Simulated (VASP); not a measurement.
# BP in VASP: further runs

Runs on BP. Level: PBE+D3(BJ). Tasks: single point.

All numbers are computed with VASP 6.6.1; they aren't measurements. Logs are shortened: lines on timing, memory, paths and dates and some standing lists are left out, and cuts for length are marked.

## (1) The cell of the first run

The cell holds a slab with vacuum, 4 atoms: a = 3.206 Å, b = 3.206 Å, c = 17.500 Å, α = 90.00°, β = 90.00°, γ = 120.00°.

## (2) Single point, PBE+D3(BJ) (layers slid over each other)

Input file INCAR:

```
PREC = Accurate ; ENCUT = 420
EDIFF = 1E-6 ; ISMEAR = 0
SIGMA = 0.05 ; LREAL = F
LASPH = T ; NELM = 120
ALGO = Normal ; ISIF = 2
LWAVE = F ; LCHARG = T
LDIPOL = T ; IDIPOL = 3
DIPOL = 0.5 0.5 0.342 ; GGA = PE
IVDW = 12 ; LELF = T
LVHAR = T ; LVACPOTAV = T
NBANDS = 16 ; GGA_COMPAT = F
NELMDL = -8
```

Input file KPOINTS:

```
regular mesh
0
Gamma
  9 9 1
```

Input file POSCAR:

```
BP
1.0
    3.2059829824      0.0000000000      0.0000000000
   -1.6029914912      2.7764627069      0.0000000000
    0.0000000000      0.0000000000     17.5000000000
B P
2 2
Direct
    0.3333333333      0.6666666667      0.2571428571
    1.0000000000      0.0000000000      0.4274285714
    0.6666666667      0.3333333333      0.2571428571
    1.3333333333     -0.3333333333      0.4274285714
```

Potentials or basis: VASP PAW PBE potentials, release 64 (B, P).

Command:

```bash
$ cat potpaw_PBE.64/B/POTCAR potpaw_PBE.64/P/POTCAR > POTCAR
$ mpirun -np 1 vasp_std > vasp.out
```

OUTCAR:

```text
PREC = Accurate
   ENCUT = 420
   EDIFF = 1E-6
   ISMEAR = 0
   LREAL = F
   LASPH = T
   NELM = 120
   ISIF = 2
   GGA = PE
   IVDW = 12
   NELMDL = -8
 IVDW          = 12

 ion  position               nearest neighbor table
   1  0.333  0.667  0.257-   3 1.85   3 1.85   3 1.85
   2  0.000  0.000  0.427-   4 1.85   4 1.85   4 1.85
   3  0.667  0.333  0.257-   1 1.85   1 1.85   1 1.85
   4  0.333  0.667  0.427-   2 1.85   2 1.85   2 1.85

  LATTYP: Found a hexagonal cell.
 ALAT       =     3.2059829824
 C/A-ratio  =     5.4585442581

  Lattice vectors:

 A1 = (   3.2059829824,   0.0000000000,   0.0000000000)
 A2 = (  -1.6029914912,   2.7764627069,   0.0000000000)
 A3 = (   0.0000000000,   0.0000000000,  17.5000000000)

Analysis of symmetry for initial positions (statically):
=====================================================================
 Subroutine PRICEL returns:
 Original cell was already a primitive cell.

 Routine SETGRP: Setting up the symmetry group for a
 hexagonal supercell.

 Subroutine GETGRP returns: Found  6 space group operations
 (whereof  6 operations were pure point group operations)
 out of a pool of 24 trial point group operations.

The static configuration has the point symmetry C_3v.

Analysis of symmetry for dynamics (positions and initial velocities):
=====================================================================
 Subroutine PRICEL returns:
 Original cell was already a primitive cell.

 Routine SETGRP: Setting up the symmetry group for a
 hexagonal supercell.

 Subroutine GETGRP returns: Found  6 space group operations
 (whereof  6 operations were pure point group operations)
 out of a pool of 24 trial point group operations.

The dynamic configuration has the point symmetry C_3v.

 Subroutine INISYM returns: Found  6 space group operations
 (whereof  6 operations are pure point group operations),
 and found     1 'primitive' translations

----------------------------------------------------------------------------------------

                                     Primitive cell

  volume of cell :     155.7726

  direct lattice vectors                    reciprocal lattice vectors
     3.205982982  0.000000000  0.000000000     0.311916815  0.180085257  0.000000000
    -1.602991491  2.776462707  0.000000000     0.000000000  0.360170514  0.000000000
     0.000000000  0.000000000 17.500000000     0.000000000  0.000000000  0.057142857

  length of vectors
     3.205982982  3.205982982 17.500000000     0.360170514  0.360170514  0.057142857

  position of ions in fractional coordinates (direct lattice)
     0.333333333  0.666666667  0.257142857
     0.000000000  0.000000000  0.427428571
     0.666666667  0.333333333  0.257142857
     0.333333333  0.666666667  0.427428571

  ion indices of the primitive-cell ions
   primitive index   ion index
                 1           1
                 2           2
                 3           3
                 4           4

----------------------------------------------------------------------------------------

 KPOINTS: regular mesh

Automatic generation of k-mesh.
 Grid dimensions read from file:
 generate k-points for:    9    9    1

 Generating k-lattice:

  Cartesian coordinates                     Fractional coordinates (reciprocal lattice)
     0.034657424  0.020009473  0.000000000     0.111111111 -0.000000000  0.000000000
     0.000000000  0.040018946  0.000000000     0.000000000  0.111111111  0.000000000
     0.000000000  0.000000000  0.057142857     0.000000000  0.000000000  1.000000000

  Length of vectors
     0.040018946  0.040018946  0.057142857

  Shift w.r.t. Gamma in fractional coordinates (k-lattice)
     0.000000000  0.000000000  0.000000000

 Subroutine IBZKPT returns following result:
 ===========================================

 Found     12 irreducible k-points:

 Following reciprocal coordinates:
            Coordinates               Weight
  0.000000  0.000000  0.000000      1.000000
  0.111111 -0.000000  0.000000      6.000000
  0.222222 -0.000000  0.000000      6.000000
  0.333333 -0.000000  0.000000      6.000000
  0.444444 -0.000000  0.000000      6.000000
  0.111111  0.111111  0.000000      6.000000
  0.222222  0.111111  0.000000     12.000000
  0.333333  0.111111  0.000000     12.000000
  0.444444  0.111111  0.000000      6.000000
  0.222222  0.222222  0.000000      6.000000
  0.333333  0.222222  0.000000     12.000000
  0.333333  0.333333  0.000000      2.000000
   k-points           NKPTS =     12   k-points in BZ     NKDIM =     12   number of bands    NBANDS=     16
   number of dos      NEDOS =    301   number of ions     NIONS =      4
   total plane-waves  NPLWV =  69120
   dimension x,y,z NGX =    24 NGY =   24 NGZ =  120
   dimension x,y,z NGXF=    48 NGYF=   48 NGZF=  240
   ions per type =               2   2
   NGX,Y,Z   is equivalent  to a cutoff of  12.45, 12.45, 11.40 a.u.
   NGXF,Y,Z  is equivalent  to a cutoff of  24.89, 24.89, 22.80 a.u.
 SYSTEM =  unknown system
   PREC   = accura    normal or accurate (medium, high low for compatibility)
   ISTART =      0    job   : 0-new  1-cont  2-samecut
   ICHARG =      2    charge: 1-file 2-atom 10-const
   ISPIN  =      1    spin polarized calculation?
   LNONCOLLINEAR =      F non collinear calculations
   LSORBIT =      F    spin-orbit coupling
   LASPH  =      T    aspherical Exc in radial PAW
   ENCUT  =  420.0 eV  30.87 Ry    5.56 a.u.   5.36  5.36 29.24*2*pi/ulx,y,z
   NELM   =    120;   NELMIN=  2; NELMDL= -8     # of ELM steps
   EDIFF  = 0.1E-05   stopping-criterion for ELM
   LREAL  =      F    real-space projection
[... 7 lines left out ...]
   TEBEG  =    0.0;   TEEND  =   0.0 temperature during run
   PSTRESS=    0.0 pullay stress
   NELECT =      16.0000    total number of electrons
   NUPDOWN=      -1.0000    fix difference up-down
   EMIN   =  10.00;   EMAX   =-10.00  energy-range for DOS
   EFERMI =   0.00;   METHOD = LEGACY
   ISMEAR =     0;   SIGMA  =   0.05  broadening in eV -4-tet -1-fermi 0-gaus
   EFERMI_NEDOS =   21; number of points for ismear=-14 and -15
   IALGO  =     38    algorithm
   IMIX   =      4    mixing-type and parameters
     AMIX     =   0.40;   BMIX     =  1.00
     AMIX_MAG =   1.60;   BMIX_MAG =  1.00
  volume/ion in A,a.u.               =      38.94       262.80
  Fermi-wavevector in a.u.,A,eV,Ry     =   0.766686  1.448827  7.997615  0.587808
  Thomas-Fermi vector in A             =   1.867079
   LORBIT       =      0    0 simple, 1 ext, 2 COOP (PROOUT), +10 PAW based schemes
   GGA     = PE    functional components
   LHFCALC =     F    Hartree Fock is set to
   AEXX    =    0.0000 exact exchange contribution
   IVDW    =    12    specifies the selected vdW correction
   LEPSILON=     F    determine dielectric tensor
   LRPA    =     F    only Hartree local field effects (RPA)
 non-spin polarized calculation
 Gauss-broadening in eV      SIGMA  =   0.05
  energy-cutoff  :      420.00
  volume of cell :      155.77
 maximum number of plane-waves:      3119
 NGX is ok and might be reduce to    24
   NGX = 11   NGY = 11   NGZ = 59

 number of electron      16.0000002 magnetization

 dipolmoment           0.000000      0.000000     -0.013936 electrons x Angstroem

 Free energy of the ion-electron system (eV)
  ---------------------------------------------------
  ext. energy  EPLUGINS =         0.00000000
  ---------------------------------------------------
  free energy    TOTEN  =       -24.09314933 eV

  energy without entropy =      -24.09314933  energy(sigma->0) =      -24.09314933

 E-fermi :  -1.3570     XC(G=0):  -4.2122

 val. band max:       -1.5689321579   @ k =   0.3333   0.3333   0.0000
 cond. band min:      -0.8997106136   @ k =   0.3333   0.3333   0.0000
 fundamental gap:      0.6692215444
 Fermi energy:        -1.3569733133

 k-point     1 :       0.0000    0.0000    0.0000
  band No.  band energies     occupation
      1     -15.7096      2.00000
      2     -14.9112      2.00000
      3      -6.9045      2.00000
      4      -4.2362      2.00000
      5      -3.3473      2.00000
      6      -3.3473      2.00000
[... 8 lines left out ...]
     15       3.6457      0.00000
     16       4.0274      0.00000

 k-point     2 :       0.1111   -0.0000    0.0000
  band No.  band energies     occupation
      1     -15.5178      2.00000
      2     -14.7257      2.00000
      3      -6.6970      2.00000
      4      -4.3063      2.00000
      5      -4.0607      2.00000
      6      -3.9166      2.00000
[... 8 lines left out ...]
     15       4.2969      0.00000
     16       4.5583      0.00000

 k-point     3 :       0.2222   -0.0000    0.0000
  band No.  band energies     occupation
      1     -14.9509      2.00000
      2     -14.1802      2.00000
      3      -6.2796      2.00000
      4      -6.1127      2.00000
      5      -5.7418      2.00000
      6      -4.4375      2.00000
[... 8 lines left out ...]
     15       5.0644      0.00000
     16       5.5260      0.00000

 k-point     4 :       0.3333   -0.0000    0.0000
  band No.  band energies     occupation
      1     -14.0491      2.00000
      2     -13.3285      2.00000
      3      -8.3186      2.00000
      4      -7.7787      2.00000
      5      -5.0586      2.00000
      6      -5.0487      2.00000
[... 8 lines left out ...]
     15       6.2008      0.00000
     16       7.5630      0.00000
[... 96 lines left out ...]
 k-point    10 :       0.2222    0.2222    0.0000
  band No.  band energies     occupation
      1     -13.5302      2.00000
      2     -12.8459      2.00000
      3      -8.4180      2.00000
      4      -8.0860      2.00000
      5      -6.6169      2.00000
      6      -6.2857      2.00000
[... 8 lines left out ...]
     15       5.6961      0.00000
     16       6.1695      0.00000

 k-point    11 :       0.3333    0.2222    0.0000
  band No.  band energies     occupation
      1     -12.5434      2.00000
      2     -12.0386      2.00000
      3      -9.5438      2.00000
      4      -9.1988      2.00000
      5      -7.3475      2.00000
      6      -6.9306      2.00000
[... 8 lines left out ...]
     15       6.4940      0.00000
     16       7.1186      0.00000

 k-point    12 :       0.3333    0.3333    0.0000
  band No.  band energies     occupation
      1     -12.0365      2.00000
      2     -11.7113      2.00000
      3      -9.6412      2.00000
      4      -9.3781      2.00000
      5      -7.9893      2.00000
      6      -7.7109      2.00000
[... 8 lines left out ...]
     15       7.1044      0.00000
     16       7.5962      0.00000

------------------------ aborting loop because EDIFF is reached ----------------------------------------

 Edisp (eV)   -0.80797

 E8    (eV) :    -0.3104

  FORCE on cell =-STRESS in cart. coord.  units (eV):
  Direction    XX          YY          ZZ          XY          YZ          ZX
  --------------------------------------------------------------------------------------
  -------------------------------------------------------------------------------------
  Total      -0.37217    -0.37217     1.69079     0.00000    -0.00000     0.00000
  in kB      -3.82788    -3.82788    17.39042     0.00000    -0.00000     0.00000
  external pressure =        3.24 kB  Pullay stress =        0.00 kB

 VOLUME and BASIS-vectors are now :
 -----------------------------------------------------------------------------
  energy-cutoff  :      420.00
  volume of cell :      155.77
      direct lattice vectors                 reciprocal lattice vectors
     3.205982982  0.000000000  0.000000000     0.311916815  0.180085257  0.000000000
    -1.602991491  2.776462707  0.000000000     0.000000000  0.360170514  0.000000000
     0.000000000  0.000000000 17.500000000     0.000000000  0.000000000  0.057142857

 POSITION                                       TOTAL-FORCE (eV/Angst)
 -----------------------------------------------------------------------------------
     -0.00000      1.85098      4.50000         0.000000     -0.000000     -0.044208
      0.00000      0.00000      7.48000        -0.000000     -0.000000      0.390269
      1.60299      0.92549      4.50000        -0.000000      0.000000     -0.528415
     -0.00000      1.85098      7.48000         0.000000      0.000000      0.182353
 -----------------------------------------------------------------------------------
    total drift:                               -0.000000     -0.000000     -0.000235

  FREE ENERGIE OF THE ION-ELECTRON SYSTEM (eV)
  ---------------------------------------------------
  free  energy   TOTEN  =       -24.9011219022 eV

  energy  without entropy=      -24.9011219022  energy(sigma->0) =      -24.90112190

 vacuum level on the upper side and lower side of the slab         3.587         3.871
```

It took 50 s on 1 thread of Intel Xeon 8481C, shared host; peak memory 0.25 GiB.

What came out:

```yaml
Free_energy: -24.9011 eV
Largest_force: 0.528 eV/Å
Band_gap_on_the_k_mesh: 0.67 eV
Dispersion_energy_per_atom: -0.202 eV
```

Forces in eV/Å, atoms in the order of the input:
```
B    0.000  0.000 -0.044
B    0.000  0.000  0.390
P    0.000  0.000 -0.528
P    0.000  0.000  0.182
```

Caveat: the cell differs from its parent crystal (layers slid over each other); semilocal functionals underestimate gaps, and a narrow one can read as zero.

## (3) Single point, PBE+D3(BJ) (layers slid over each other)

Input file INCAR:

```
  PREC = Accurate
  ENCUT = 420
  EDIFF = 1E-6
  ISMEAR = 0
  SIGMA = 0.05
  LREAL = False
  LASPH = True
  NELM = 120
  ALGO = Normal
  ISIF = 2
  LWAVE = False
  LCHARG = False
  LDIPOL = True
  IDIPOL = 3
  DIPOL = 0.5 0.5 0.394
  GGA = PE
  IVDW = 12
  NBANDS = 16
  GGA_COMPAT = False
  NELMDL = -8
```

Input file KPOINTS:

```
Automatic mesh
0
Gamma
  9 9 1
```

Input file POSCAR:

```
BP
1.0
    3.2059829824      0.0000000000      0.0000000000
   -1.6029914912      2.7764627069      0.0000000000
    0.0000000000      0.0000000000     17.5000000000
B P
2 2
Direct
    0.3333333333      0.6666666667      0.2571428571
    1.0000000000      0.0000000000      0.5302857143
    0.6666666667      0.3333333333      0.2571428571
    1.3333333333     -0.3333333333      0.5302857143
```

Potentials or basis: VASP PAW PBE potentials, release 64 (B, P).

Command:

```bash
$ cat potpaw_PBE.64/B/POTCAR potpaw_PBE.64/P/POTCAR > POTCAR
$ mpirun -np 1 vasp_std > vasp.out
```

OUTCAR:

```text
PREC = Accurate
   ENCUT = 420
   EDIFF = 1E-6
   ISMEAR = 0
   LREAL = False
   LASPH = True
   NELM = 120
   ISIF = 2
   GGA = PE
   IVDW = 12
   NELMDL = -8
 IVDW          = 12

 ion  position               nearest neighbor table
   1  0.333  0.667  0.257-   3 1.85   3 1.85   3 1.85
   2  0.000  0.000  0.530-   4 1.85   4 1.85   4 1.85
   3  0.667  0.333  0.257-   1 1.85   1 1.85   1 1.85
   4  0.333  0.667  0.530-   2 1.85   2 1.85   2 1.85

  LATTYP: Found a hexagonal cell.
 ALAT       =     3.2059829824
 C/A-ratio  =     5.4585442581

  Lattice vectors:

[... 418 lines left out ...]
  -------------------------------------------------------------------------------------
  Total      -0.16790    -0.16790    -0.32802     0.00000     0.00000     0.00000
  in kB      -1.72693    -1.72693    -3.37376     0.00000     0.00000     0.00000
  external pressure =       -2.28 kB  Pullay stress =        0.00 kB

 VOLUME and BASIS-vectors are now :
 -----------------------------------------------------------------------------
  energy-cutoff  :      420.00
  volume of cell :      155.77
      direct lattice vectors                 reciprocal lattice vectors
     3.205982982  0.000000000  0.000000000     0.311916815  0.180085257  0.000000000
    -1.602991491  2.776462707  0.000000000     0.000000000  0.360170514  0.000000000
     0.000000000  0.000000000 17.500000000     0.000000000  0.000000000  0.057142857

 POSITION                                       TOTAL-FORCE (eV/Angst)
 -----------------------------------------------------------------------------------
     -0.00000      1.85098      4.50000         0.000000      0.000000      0.020461
      0.00000      0.00000      9.28000        -0.000000      0.000000     -0.017334
      1.60299      0.92549      4.50000         0.000000      0.000000      0.043918
     -0.00000      1.85098      9.28000         0.000000      0.000000     -0.047045
 -----------------------------------------------------------------------------------
    total drift:                               -0.000000      0.000000      0.000023

  FREE ENERGIE OF THE ION-ELECTRON SYSTEM (eV)
  ---------------------------------------------------
  free  energy   TOTEN  =       -24.9380443123 eV

  energy  without entropy=      -24.9380443123  energy(sigma->0) =      -24.93804431

 vacuum level on the upper side and lower side of the slab         3.601         3.656
```

stdout:

```text
POSCAR found type information on POSCAR B P
 POSCAR found :  2 types and       4 ions
 scaLAPACK will be used
 LDA part: xc-table for (Slater+PW92), standard interpolation
 POSCAR, INCAR and KPOINTS ok, starting setup
 FFT: planning ... GRIDC
 FFT: planning ... GRID_SOFT
 FFT: planning ... GRID
 WAVECAR not read
 entering main loop
```

It took 36 s on 1 thread of Intel Xeon 8481C, shared host; peak memory 0.25 GiB.

What came out:

```yaml
Free_energy: -24.9380 eV
Largest_force: 0.047 eV/Å
Band_gap_on_the_k_mesh: 0.88 eV
Dispersion_energy_per_atom: -0.148 eV
```

Forces on the atoms (eV/Å):
```
B    0.000  0.000  0.020
B    0.000  0.000 -0.017
P    0.000  0.000  0.044
P    0.000  0.000 -0.047
```

Caveat: the cell differs from its parent crystal (layers slid over each other).
